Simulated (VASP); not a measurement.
# Y2Re (R-3m) in VASP: further runs

Y2Re is run at these levels: PBE; tasks: single point.

Everything below comes from runs of VASP 6.6.1. Logs are shortened: lines on timing, memory, paths and dates and some standing lists are left out, and cuts for length are marked.

## (1) The cell of the first run

It takes space group R-3m (No. 166, trigonal). Conventional cell: a = 3.771 Å, b = 3.771 Å, c = 17.083 Å, α = 90.00°, β = 90.00°, γ = 120.00°. Within 3.4 Å of Y (site symmetry 3m) lie 3 Re at 2.60 Å. Within 3.4 Å of Re (site symmetry -3m) lie 6 Y at 2.60 Å.

## (2) Single point, PBE

INCAR reads:

```
  ALGO = Normal
  EDIFF = 1E-6
  ENCUT = 520
  GGA = PE
  ISIF = 2
  ISMEAR = 0
  LASPH = T
  LCHARG = F
  LREAL = F
  LWAVE = F
  NBANDS = 22
  NELM = 60
  PREC = Accurate
  SIGMA = 0.1
```

KPOINTS reads:

```
k-points
0
Gamma
  6 6 6
```

POSCAR reads:

```
Y2Re
1.0
    1.8854318672      1.0885545961      5.6944865566
   -1.8854318672      1.0885545961      5.6944865566
    0.0000000000     -2.1771091921      5.6944865566
Y Re
2 1
Direct
    0.7500000000      0.7500000000      0.7500000000
    0.2500000000      0.2500000000      0.2500000000
    0.0000000000      0.0000000000      0.0000000000
```

Potentials or basis: VASP PAW PBE potentials, release 64 (Y_sv, Re).

Command:

```bash
$ cat potpaw_PBE.64/Y_sv/POTCAR potpaw_PBE.64/Re/POTCAR > POTCAR
$ mpirun -np 1 vasp_std > vasp.out
```

OUTCAR:

```text
EDIFF = 1E-6
   ENCUT = 520
   GGA = PE
   ISIF = 2
   ISMEAR = 0
   LASPH = T
   LREAL = F
   NELM = 60
   PREC = Accurate

 ion  position               nearest neighbor table
   1  0.750  0.750  0.750-   3 2.60   3 2.60   3 2.60   2 3.58   2 3.58   2 3.58   2 3.58   2 3.58
                             2 3.58
   2  0.250  0.250  0.250-   3 2.60   3 2.60   3 2.60   1 3.58   1 3.58   1 3.58   1 3.58   1 3.58
                             1 3.58
   3  0.000  0.000  0.000-   1 2.60   2 2.60   1 2.60   1 2.60   2 2.60   2 2.60

  LATTYP: Found a trigonal (rhomboedric) cell.
 ALAT       =     6.0964728801
 COS(alpha) =     0.8087090651

  Lattice vectors:

 A1 = (   1.8854318672,   1.0885545961,   5.6944865566)
 A2 = (  -1.8854318672,   1.0885545961,   5.6944865566)
 A3 = (   0.0000000000,  -2.1771091921,   5.6944865566)

Analysis of symmetry for initial positions (statically):
=====================================================================
 Subroutine PRICEL returns:
 Original cell was already a primitive cell.

 Routine SETGRP: Setting up the symmetry group for a
 trigonal (rhombohedral) supercell.

 Subroutine GETGRP returns: Found 12 space group operations
 (whereof 12 operations were pure point group operations)
 out of a pool of 12 trial point group operations.

The static configuration has the point symmetry D_3d.

Analysis of symmetry for dynamics (positions and initial velocities):
=====================================================================
 Subroutine PRICEL returns:
 Original cell was already a primitive cell.

 Routine SETGRP: Setting up the symmetry group for a
 trigonal (rhombohedral) supercell.

 Subroutine GETGRP returns: Found 12 space group operations
 (whereof 12 operations were pure point group operations)
 out of a pool of 12 trial point group operations.

The dynamic configuration has the point symmetry D_3d.

 Subroutine INISYM returns: Found 12 space group operations
 (whereof 12 operations are pure point group operations),
 and found     1 'primitive' translations

----------------------------------------------------------------------------------------

                                     Primitive cell

  volume of cell :      70.1240

  direct lattice vectors                    reciprocal lattice vectors
     1.885431867  1.088554596  5.694486557     0.265191232  0.153108229  0.058536152
    -1.885431867  1.088554596  5.694486557    -0.265191232  0.153108229  0.058536152
     0.000000000 -2.177109192  5.694486557     0.000000000 -0.306216459  0.058536152

  length of vectors
     6.096472880  6.096472880  6.096472880     0.311761128  0.311761128  0.311761128

  position of ions in fractional coordinates (direct lattice)
     0.750000000  0.750000000  0.750000000
     0.250000000  0.250000000  0.250000000
     0.000000000  0.000000000  0.000000000

  ion indices of the primitive-cell ions
   primitive index   ion index
                 1           1
                 2           2
                 3           3

----------------------------------------------------------------------------------------

 KPOINTS: k-points

Automatic generation of k-mesh.
 Grid dimensions read from file:
 generate k-points for:    6    6    6

 Generating k-lattice:

  Cartesian coordinates                     Fractional coordinates (reciprocal lattice)
     0.044198539  0.025518038  0.009756025     0.166666667  0.000000000  0.000000000
    -0.044198539  0.025518038  0.009756025     0.000000000  0.166666667  0.000000000
     0.000000000 -0.051036076  0.009756025     0.000000000  0.000000000  0.166666667

  Length of vectors
     0.051960188  0.051960188  0.051960188

  Shift w.r.t. Gamma in fractional coordinates (k-lattice)
     0.000000000  0.000000000  0.000000000

 Subroutine IBZKPT returns following result:
 ===========================================

 Found     32 irreducible k-points:

 Following reciprocal coordinates:
            Coordinates               Weight
  0.000000  0.000000  0.000000      1.000000
  0.166667  0.000000  0.000000      6.000000
  0.333333 -0.000000 -0.000000      6.000000
  0.500000  0.000000  0.000000      3.000000
  0.166667  0.166667 -0.000000      6.000000
  0.333333  0.166667  0.000000     12.000000
[... 16 lines left out ...]
  0.500000  0.500000  0.166667      6.000000
 -0.333333  0.500000  0.166667     12.000000
 [... further k-points ...]
   k-points           NKPTS =     32   k-points in BZ     NKDIM =     32   number of bands    NBANDS=     22
   number of dos      NEDOS =    301   number of ions     NIONS =      3
   total plane-waves  NPLWV = 110592
   dimension x,y,z NGX =    48 NGY =   48 NGZ =   48
   dimension x,y,z NGXF=    96 NGYF=   96 NGZF=   96
   ions per type =               2   1
   NGX,Y,Z   is equivalent  to a cutoff of  13.09, 13.09, 13.09 a.u.
   NGXF,Y,Z  is equivalent  to a cutoff of  26.18, 26.18, 26.18 a.u.
 SYSTEM =  unknown system
   PREC   = accura    normal or accurate (medium, high low for compatibility)
   ISTART =      0    job   : 0-new  1-cont  2-samecut
   ICHARG =      2    charge: 1-file 2-atom 10-const
   ISPIN  =      1    spin polarized calculation?
   LNONCOLLINEAR =      F non collinear calculations
   LSORBIT =      F    spin-orbit coupling
   LASPH  =      T    aspherical Exc in radial PAW
   ENCUT  =  520.0 eV  38.22 Ry    6.18 a.u.  11.34 11.34 11.34*2*pi/ulx,y,z
   NELM   =     60;   NELMIN=  2; NELMDL= -5     # of ELM steps
   EDIFF  = 0.1E-05   stopping-criterion for ELM
   LREAL  =      F    real-space projection
[... 7 lines left out ...]
   TEBEG  =    0.0;   TEEND  =   0.0 temperature during run
   PSTRESS=    0.0 pullay stress
   NELECT =      29.0000    total number of electrons
   NUPDOWN=      -1.0000    fix difference up-down
   EMIN   =  10.00;   EMAX   =-10.00  energy-range for DOS
   EFERMI =   0.00;   METHOD = LEGACY
   ISMEAR =     0;   SIGMA  =   0.10  broadening in eV -4-tet -1-fermi 0-gaus
   EFERMI_NEDOS =   21; number of points for ismear=-14 and -15
   IALGO  =     38    algorithm
   IMIX   =      4    mixing-type and parameters
     AMIX     =   0.40;   BMIX     =  1.00
     AMIX_MAG =   1.60;   BMIX_MAG =  1.00
  volume/ion in A,a.u.               =      23.37       157.74
  Fermi-wavevector in a.u.,A,eV,Ry     =   1.219697  2.304893 20.240846  1.487660
  Thomas-Fermi vector in A             =   2.354940
   LORBIT       =      0    0 simple, 1 ext, 2 COOP (PROOUT), +10 PAW based schemes
   GGA     = PE    functional components
   LHFCALC =     F    Hartree Fock is set to
   AEXX    =    0.0000 exact exchange contribution
   IVDW    =     0    specifies the selected vdW correction
   LEPSILON=     F    determine dielectric tensor
   LRPA    =     F    only Hartree local field effects (RPA)
 non-spin polarized calculation
 Gauss-broadening in eV      SIGMA  =   0.10
  energy-cutoff  :      520.00
  volume of cell :       70.12
 maximum number of plane-waves:      1902
 NGX is ok and might be reduce to    48

 number of electron      29.0000000 magnetization

 Free energy of the ion-electron system (eV)
  ---------------------------------------------------
  ext. energy  EPLUGINS =         0.00000000
  ---------------------------------------------------
  free energy    TOTEN  =       -22.65651262 eV

  energy without entropy =      -22.64950026  energy(sigma->0) =      -22.65300644

 E-fermi :   4.1518     XC(G=0): -10.6708

 val. band max:        4.1313049891   @ k =  -0.1667   0.1667   0.0000
 cond. band min:       4.1834556825   @ k =   0.5000   0.1667   0.1667
 fundamental gap:      0.0521506934
 Fermi energy:         4.1518386107

 k-point     1 :       0.0000    0.0000    0.0000
  band No.  band energies     occupation
      1     -37.2907      2.00000
      2     -37.2031      2.00000
      3     -17.8264      2.00000
      4     -17.3784      2.00000
      5     -17.3784      2.00000
      6     -17.1816      2.00000
[... 14 lines left out ...]
     21       9.5064      0.00000
     22       9.7755      0.00000

 k-point     2 :       0.1667    0.0000    0.0000
  band No.  band energies     occupation
      1     -37.2760      2.00000
      2     -37.2057      2.00000
      3     -17.7612      2.00000
      4     -17.4166      2.00000
      5     -17.3820      2.00000
      6     -17.2936      2.00000
[... 14 lines left out ...]
     21       9.6164      0.00000
     22       9.9769      0.00000

 k-point     3 :       0.3333   -0.0000   -0.0000
  band No.  band energies     occupation
      1     -37.2466      2.00000
      2     -37.2105      2.00000
      3     -17.6206      2.00000
      4     -17.5043      2.00000
      5     -17.4752      2.00000
      6     -17.3885      2.00000
[... 14 lines left out ...]
     21       9.0091      0.00000
     22       9.2628      0.00000

 k-point     4 :       0.5000    0.0000    0.0000
  band No.  band energies     occupation
      1     -37.2323      2.00000
      2     -37.2125      2.00000
      3     -17.6121      2.00000
      4     -17.5088      2.00000
      5     -17.4961      2.00000
      6     -17.4084      2.00000
[... 14 lines left out ...]
     21       9.3399      0.00000
     22       9.6680      0.00000

 k-point     5 :       0.1667    0.1667   -0.0000
  band No.  band energies     occupation
      1     -37.2742      2.00000
      2     -37.2075      2.00000
      3     -17.7538      2.00000
      4     -17.4026      2.00000
      5     -17.3855      2.00000
      6     -17.3251      2.00000
[... 417 lines left out ...]
 k-point    22 :      -0.1667    0.3333    0.1667
  band No.  band energies     occupation
      1     -37.2295      2.00000
      2     -37.2154      2.00000
      3     -17.6313      2.00000
      4     -17.5841      2.00000
      5     -17.4353      2.00000
      6     -17.4001      2.00000
[... 14 lines left out ...]
     21       8.7229      0.00000
     22       9.9067      0.00000

 k-point    23 :       0.5000    0.5000    0.1667
  band No.  band energies     occupation
      1     -37.2328      2.00000
      2     -37.2243      2.00000
      3     -17.6762      2.00000
      4     -17.6359      2.00000
      5     -17.3600      2.00000
      6     -17.3214      2.00000
[... 14 lines left out ...]
     21       8.6921      0.00000
     22       9.2240      0.00000

 k-point    24 :      -0.3333    0.5000    0.1667
  band No.  band energies     occupation
      1     -37.2255      2.00000
      2     -37.2192      2.00000
      3     -17.6956      2.00000
      4     -17.6173      2.00000
      5     -17.4115      2.00000
      6     -17.3719      2.00000
[... 14 lines left out ...]
     21       8.9885      0.00000
     22       9.6030      0.00000

 [... further k-points ...]

------------------------ aborting loop because EDIFF is reached ----------------------------------------

  FORCE on cell =-STRESS in cart. coord.  units (eV):
  Direction    XX          YY          ZZ          XY          YZ          ZX
  --------------------------------------------------------------------------------------
  -------------------------------------------------------------------------------------
  Total       10.0650682     10.0650682      8.7406144     -0.0000000      0.0000000      0.0000000
  in kB      229.9643003    229.9643003    199.7034926     -0.0000000      0.0000000      0.0000000
  external PRESSURE =     219.8773644 kB  Pullay stress =       0.0000000 kB

 VOLUME and BASIS-vectors are now :
 -----------------------------------------------------------------------------
  energy-cutoff  :      520.00
  volume of cell :       70.12
      direct lattice vectors                 reciprocal lattice vectors
     1.885431867  1.088554596  5.694486557     0.265191232  0.153108229  0.058536152
    -1.885431867  1.088554596  5.694486557    -0.265191232  0.153108229  0.058536152
     0.000000000 -2.177109192  5.694486557     0.000000000 -0.306216459  0.058536152

 POSITION                                       TOTAL-FORCE (eV/Angst)
 -----------------------------------------------------------------------------------
      0.00000      0.00000     12.81259         0.000000      0.000000      2.448599
      0.00000      0.00000      4.27086         0.000000     -0.000000     -2.448599
      0.00000      0.00000      0.00000        -0.000000      0.000000      0.000000
 -----------------------------------------------------------------------------------
    total drift:                                0.000000      0.000000     -0.000000

  FREE ENERGIE OF THE ION-ELECTRON SYSTEM (eV)
  ---------------------------------------------------
  free  energy   TOTEN  =       -22.6565126240 eV

  energy  without entropy=      -22.6495002617  energy(sigma->0) =      -22.65300644
```

Wall time 3 min (1 thread of Intel Xeon Platinum 8259CL at 2.50GHz (Skylake/Cascade Lake), shared host); peak memory 0.35 GiB.

Results:

```yaml
Free_energy: -22.6565 eV
Pressure: 22.0 GPa
Largest_force: 2.449 eV/Å
Band_gap_on_the_k_mesh: zero (an odd number of electrons rules out a gap without spin polarisation)
```

Forces on the atoms (eV/Å):
```
Y    0.000  0.000  2.449
Y    0.000  0.000 -2.449
Re   0.000  0.000  0.000
```

Caveat: the cell stands under pressure; spin-orbit coupling is left out, which moves the levels of the heavy elements; forces of over 1 eV/Å act on the atoms, so gaps and moduli don't describe the material at rest.

## (3) Single point, PBE

This run uses another cell than the first one, of 28.56 Å³/atom.

INCAR reads:

```
PREC     = Accurate       # precision mode
ENCUT    = 520            # plane-wave cutoff, eV
EDIFF    = 1E-6           # SCF threshold, eV
ISMEAR   = 0              # smearing method
SIGMA    = 0.1            # smearing width, eV
LREAL    = False          # projectors in reciprocal space
LASPH    = True           # aspherical terms in the spheres
NELM     = 60             # most SCF steps
ALGO     = Fast           # electronic algorithm
ISIF     = 2              # what is computed and relaxed
LWAVE    = False          # write WAVECAR
LCHARG   = False          # write CHGCAR
GGA      = PE             # functional
NBANDS   = 22             # bands
```

KPOINTS reads:

```
regular mesh
0
Gamma
  6 6 6
```

POSCAR reads:

```
Y2Re
1.0
    2.0071875414      1.1588502674      6.1395986224
   -2.0071875414      1.1588502674      6.1395986224
    0.0000000000     -2.3177005347      6.1395986224
Y Re
2 1
Direct
    0.7520939152      0.7520939152      0.7520939152
    0.2479060848      0.2479060848      0.2479060848
    0.0000000000      0.0000000000      0.0000000000
```

Potentials or basis: VASP PAW PBE potentials, release 64 (Y_sv, Re).

Command:

```bash
$ cat potpaw_PBE.64/Y_sv/POTCAR potpaw_PBE.64/Re/POTCAR > POTCAR
$ mpirun -np 1 vasp_std > vasp.out
```

It took 15 min on 1 thread of Intel Xeon Platinum 8259CL at 2.50GHz (Skylake/Cascade Lake), shared host; peak memory 0.41 GiB.

The run converged. Its results:

| Quantity | Value |
| --- | --- |
| Free energy | -23.6233 eV |
| Pressure | -0.1 GPa |
| Largest force | 0.034 eV/Å |
| Band gap on the k mesh | zero (an odd number of electrons rules out a gap without spin polarisation) |

Forces in eV/Å, atoms in the order of the input:
```
Y    0.000  0.000  0.034
Y    0.000  0.000 -0.034
Re   0.000  0.000  0.000
```

Stress tensor (GPa, compression positive):
```
-0.20  0.00  0.00
 0.00 -0.20  0.00
 0.00  0.00  0.18
```

Levels at points of the mesh, in eV from the Fermi level:
```
           k point  band 11  band 12  band 13  band 14  band 15  band 16  band 17  band 18  band 19  band 20
(0.00, 0.00, 0.00)    -1.40    -1.40    -1.36    -1.07    -1.07     0.80     1.62     1.62     4.08     4.08
(0.50, 0.00, 0.00)    -0.98    -0.72    -0.54    -0.13     0.12     0.49     0.81     1.78     2.46     3.14
(0.50, 0.50, 0.00)    -1.58    -1.01    -0.67    -0.22     0.52     1.17     1.40     1.52     2.21     3.84
(0.50, 0.50, 0.50)    -1.83    -1.31    -1.31    -1.17    -1.17     1.42     2.09     2.09     3.24     3.24
```

Caveat: spin-orbit coupling is left out, which moves the levels of the heavy elements.

The gap in the log of VASP goes by the Fermi energy; the results here count the filled bands.